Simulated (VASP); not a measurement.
Set up this calculation in VASP 6.6.1, as the native input.

```
Task                   : single point
Functional             : PBE
Dispersion             : D3(BJ)
Potentials or basis    : VASP PAW PBE potentials, release 64 (O, C)
Cutoff                 : 520 eV
k mesh                 : 1 × 1 × 1
Occupations            : fermi-dirac, width 0.05 eV
Spin                   : no spin polarisation
Dipole correction      : no
Further INCAR settings : LREAL = Auto; ALGO = Normal; EDIFF = 1e-06; NBANDS = 66
```

The structure of CO lies in POSCAR:

```
CO
1.0
    7.7417530000      0.0000000000      0.0000000000
    0.0000000000      7.7417530000      0.0000000000
    0.0000000000      0.0000000000      7.7417530000
O C
10 10
Direct
    0.9699095282      0.1925791226      0.8169467561
    0.3752250944      1.0121996917      0.9160328417
    0.8205764250      0.4796071381      0.4775404227
    0.5762648330      0.5137208588      0.1463492829
    0.0626343930      0.9416859463      0.4390865996
    0.8151254632      0.1246229375      0.2195239244
    0.6743433948      1.1966927904      0.5879030240
    0.4942162324      0.5147154656      0.6711399860
    0.3024379620      0.2974390942      0.1117059663
    0.9836144346      0.5670808666      0.1096392510
    1.0714885892      0.2774694569      0.7523748174
    0.4578162078      0.8958952837      0.9483511034
    0.8527009322      0.5866759118      0.5719247307
    0.6139953057      0.6530303925      0.1718473839
    0.2025639413      0.9941805170      0.4449509045
    0.7143730884      0.1365323848      0.1139922702
    0.6334999321      1.0570861664      0.5726997490
    0.3765684594      0.5685792352      0.6036488118
    0.3189975190      0.3171374752      0.2573189819
    1.0276613062      0.6972710186      0.0557496474
```

These files were run (other wordings do the same):

INCAR

```
PREC     = Accurate       # precision mode
ENCUT    = 520            # plane-wave cutoff, eV
EDIFF    = 1E-6           # SCF threshold, eV
ISMEAR   = -1             # smearing method
SIGMA    = 0.05           # smearing width, eV
LREAL    = Auto         
LASPH    = True           # aspherical terms in the spheres
NELM     = 80             # most SCF steps
ALGO     = Normal         # electronic algorithm
ISIF     = 2              # what is computed and relaxed
LWAVE    = False          # write WAVECAR
LCHARG   = False          # write CHGCAR
GGA      = PE             # functional
IVDW     = 12             # dispersion correction
NBANDS   = 66             # bands
```

KPOINTS

```
regular mesh
0
Gamma
  1 1 1
```

Potentials or basis: VASP PAW PBE potentials, release 64 (O, C).

Run with:

```bash
$ cat potpaw_PBE.64/O/POTCAR potpaw_PBE.64/C/POTCAR > POTCAR
$ mpirun -np 1 vasp_gam > vasp.out
```

It gave:

```
Pressure                   : 1.4 GPa
Largest force              : 1.663 eV/Å
Dispersion energy per atom : -0.059 eV
```

Caveat: the k points lie up to 0.81 Å⁻¹ apart, too coarse for converged energies, forces and pressures; the atoms stand as in a frame of molecular dynamics.

Run time: 35 s on 1 thread of Intel(R) Xeon(R) 6975P-C (Granite Rapids), on a shared host, peak memory 0.43 GiB.
